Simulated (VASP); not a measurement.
## TlCl: elastic constants with PBEsol

Crystal: TlCl.

```
Tl Cl
1.0
     3.52782    0.00000    0.00000
     0.00000    3.52782    0.00000
     0.00000    0.00000    3.52782
Tl Cl
1 1
Direct
  0.00000 0.00000 0.00000
  0.50000 0.50000 0.50000
```

```
Program                   : VASP 6.6.1
Task                      : elastic constants
Functional                : PBEsol
Potentials or basis       : VASP PAW PBE potentials, release 64 (Tl_d, Cl)
Cutoff                    : 500 eV
k mesh                    : 6 × 6 × 6
Occupations               : gaussian, width 0.01 eV
Spin                      : no spin polarisation
Dipole correction         : no
Ions in elastic constants : relaxed
Further INCAR settings    : ALGO = Normal; EDIFF = 1e-08; NBANDS = 17; IBRION = 6; POTIM = 0.015; NSW = 1; ISIF = 3
```

```yaml
Elastic_constants_C11_C12_C44: 93, 67, 36 GPa
Voigt_bulk_modulus: 76 GPa
Highest_phonon_frequency_at_Γ_LO-TO_splitting_left_out: 124 cm⁻¹
```

Phonon frequencies in cm⁻¹ (negative: imaginary):
| q point | frequencies |
| --- | --- |
| (0.000, 0.000, 0.000) | 0 0 0 124 124 124 |

Elastic tensor in Voigt notation (GPa, in the Cartesian axes of the cell as first typed):
```
93 67 67  0  0  0
67 93 67  0  0  0
67 67 93  0  0  0
 0  0  0 36  0  0
 0  0  0  0 36  0
 0  0  0  0  0 36
```

Clamped-ion elastic tensor (GPa):
```
93 67 67  0  0  0
67 93 67  0  0  0
67 67 93  0  0  0
 0  0  0 36  0  0
 0  0  0  0 36  0
 0  0  0  0  0 36
```

Run time: 2.9 min on 1 thread of Intel(R) Xeon(R) 6975P-C (Granite Rapids) (shared host), peak memory 0.24 GiB.

On the elastic constants: the cell is under a pressure of 9.9 GPa, the mean of the first three numbers on OUTCAR's first "in kB" line. By the convention of its IBRION = 6 tables, VASP leaves the pressure out of the nine constants of the upper-left block (C11, C12, …, C33). The slopes of stress against strain, which give the moduli and decide stability, include it. So 9.9 GPa was added to those nine, and the others, such as C44, are unchanged. That makes C11 93 GPa in place of 83, and the Voigt bulk modulus 76 GPa in place of 66.

Caveat: the cell is under stress, which shifts elastic constants; the PAW data sets were made with another functional, which shifts forces and pressure a little.
